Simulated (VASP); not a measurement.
# C (C2/m) in VASP: notebook, part 2 of 2

VASP 6.6.1. Earlier steps stand in the parts before.

### Step 3. Single point, PBE0

The input, POSCAR:

```
C
1.0
    2.1273203072     -1.2282824400      0.0000000000
    2.1273203072      1.2282824400      0.0000000000
   -1.3790696309      0.0000000000      3.5028300786
C
2
Direct
    0.1666444700      0.1666444700      0.9999069600
    0.8333555300      0.8333555300      0.0000930400
```

The input, INCAR.step1:

```
PREC = Accurate
ENCUT = 520
EDIFF = 1E-5
ISMEAR = 0
SIGMA = 0.01
LREAL = False
LASPH = True
NELM = 60
ALGO = Normal
ISIF = 2
LWAVE = True
LCHARG = False
GGA = PE
NBANDS = 11
```

The input, INCAR.step2:

```
PREC = Accurate
ENCUT = 520
EDIFF = 1E-6
ISMEAR = 0
SIGMA = 0.01
LREAL = False
LASPH = True
NELM = 60
ALGO = Normal
ISIF = 2
LWAVE = False
LCHARG = False
GGA = PE
LHFCALC = True
AEXX = 0.25
PRECFOCK = Normal
ISTART = 1
NBANDS = 11
```

The input, KPOINTS:

```
regular mesh
0
Gamma
  8 8 6
```

Potentials or basis: VASP PAW PBE potentials, release 64 (C).

Launch:

```console
> cat potpaw_PBE.64/C/POTCAR > POTCAR
> cp INCAR.step1 INCAR
> mpirun -np 1 vasp_std > vasp.out
> cp INCAR.step2 INCAR
> mpirun -np 1 vasp_std > vasp.out
```

OUTCAR:

```text
PREC = Accurate
   ENCUT = 520
   EDIFF = 1E-6
   ISMEAR = 0
   LREAL = False
   LASPH = True
   NELM = 60
   ISIF = 2
   GGA = PE
   LHFCALC = True
   AEXX = 0.25
   PRECFOCK = Normal
   ISTART = 1

 ion  position               nearest neighbor table
   1  0.167  0.167  1.000-   2 1.42   2 1.42   2 1.42
   2  0.833  0.833  0.000-   1 1.42   1 1.42   1 1.42

  LATTYP: Found a base centered monoclinic cell.
 ALAT       =     4.2546406144
 B/A-ratio  =     0.5773848141
 C/A-ratio  =     0.8848045598
 COS(beta)  =    -0.3663329314

  Lattice vectors:

 A1 = (   2.1273203072,  -1.2282824400,   0.0000000000)
 A2 = (   2.1273203072,   1.2282824400,   0.0000000000)
 A3 = (  -1.3790696309,   0.0000000000,   3.5028300786)

Analysis of symmetry for initial positions (statically):
=====================================================================
 Subroutine PRICEL returns:
 Original cell was already a primitive cell.

 Routine SETGRP: Setting up the symmetry group for a
 base centered monoclinic supercell.

 Subroutine GETGRP returns: Found  4 space group operations
[... 175 lines left out ...]
 val. band max:        3.0644687542   @ k =  -0.2500   0.3750   0.1667
 cond. band min:       5.7277207574   @ k =  -0.3750   0.3750   0.5000
 fundamental gap:      2.6632520032
 Fermi energy:         3.1207394192

 k-point     1 :       0.0000    0.0000    0.0000
  band No.  band energies     occupation
      1     -18.3488      2.00000
      2      -4.1117      2.00000
      3      -0.0542      2.00000
      4      -0.0504      2.00000
      5       8.9205      0.00000
      6      14.0624      0.00000
      7      14.0650      0.00000
      8      17.8772      0.00000
      9      18.8634      0.00000
     10      28.5409      0.00000
     11      30.1242      0.00000
[... 309 lines left out ...]
 k-point    24 :       0.2500   -0.0000    0.1667
  band No.  band energies     occupation
      1     -16.6300      2.00000
      2      -4.9158      2.00000
      3      -3.0669      2.00000
      4      -2.2447      2.00000
      5      12.9104      0.00000
      6      13.5374      0.00000
      7      13.9138      0.00000
      8      19.5602      0.00000
      9      21.0761      0.00000
     10      25.5259      0.00000
     11      28.1649      0.00000

 [... further k-points ...]
[... 5 lines left out ...]
  --------------------------------------------------------------------------------------
  -------------------------------------------------------------------------------------
  Total       -0.3306170     -0.3339729      0.1585552      0.0000000      0.0000000     -0.0043533
  in kB      -28.9371353    -29.2308654     13.8774896      0.0000000      0.0000000     -0.3810245
  external PRESSURE =     -14.7635037 kB  Pullay stress =       0.0000000 kB

 VOLUME and BASIS-vectors are now :
 -----------------------------------------------------------------------------
  energy-cutoff  :      520.00
  volume of cell :       18.31
      direct lattice vectors                 reciprocal lattice vectors
     2.127320307 -1.228282440  0.000000000     0.235037478 -0.407072497  0.092534619
     2.127320307  1.228282440  0.000000000     0.235037478  0.407072497  0.092534619
    -1.379069631  0.000000000  3.502830079     0.000000000  0.000000000  0.285483446

 POSITION                                       TOTAL-FORCE (eV/Angst)
 -----------------------------------------------------------------------------------
     -0.66993      0.00000      3.50250        -0.005642      0.000000      0.007495
      3.54550      0.00000      0.00033         0.005642      0.000000     -0.007495
 -----------------------------------------------------------------------------------
    total drift:                               -0.000000      0.000000     -0.000000

  FREE ENERGIE OF THE ION-ELECTRON SYSTEM (eV)
  ---------------------------------------------------
  free  energy   TOTEN  =       -22.2332201037 eV

  energy  without entropy=      -22.2332201037  energy(sigma->0) =      -22.23322010
```

OUTCAR.step1:

```text
PREC = Accurate
   ENCUT = 520
   EDIFF = 1E-5
   ISMEAR = 0
   LREAL = False
[... 561 lines left out ...]
     -0.66993      0.00000      3.50250        -0.005201      0.000000      0.003564
      3.54550      0.00000      0.00033         0.005201      0.000000     -0.003564
 -----------------------------------------------------------------------------------
    total drift:                               -0.000000     -0.000000      0.000000

  FREE ENERGIE OF THE ION-ELECTRON SYSTEM (eV)
  ---------------------------------------------------
  free  energy   TOTEN  =       -18.4337113684 eV

  energy  without entropy=      -18.4337113684  energy(sigma->0) =      -18.43371137
```

Wall time 50 min (1 thread of Oxide Virtual Turin-like, shared host); peak memory 0.12 GiB.

Results:

* Free energy: -22.2332 eV
* Pressure: -1.5 GPa
* Largest force: 0.009 eV/Å

Forces in eV/Å, atoms in the order of the input:
```
C   -0.006  0.000  0.007
C    0.006  0.000 -0.007
```

Stress tensor (GPa, compression positive):
```
-2.89  0.00 -0.04
 0.00 -2.92  0.00
-0.04  0.00  1.39
```

Caveat: this functional lacks dispersion, which binds layers or chains, so the pressure and a relaxed spacing across them are unreliable; the PAW data sets were made with another functional, which shifts forces and pressure a little.
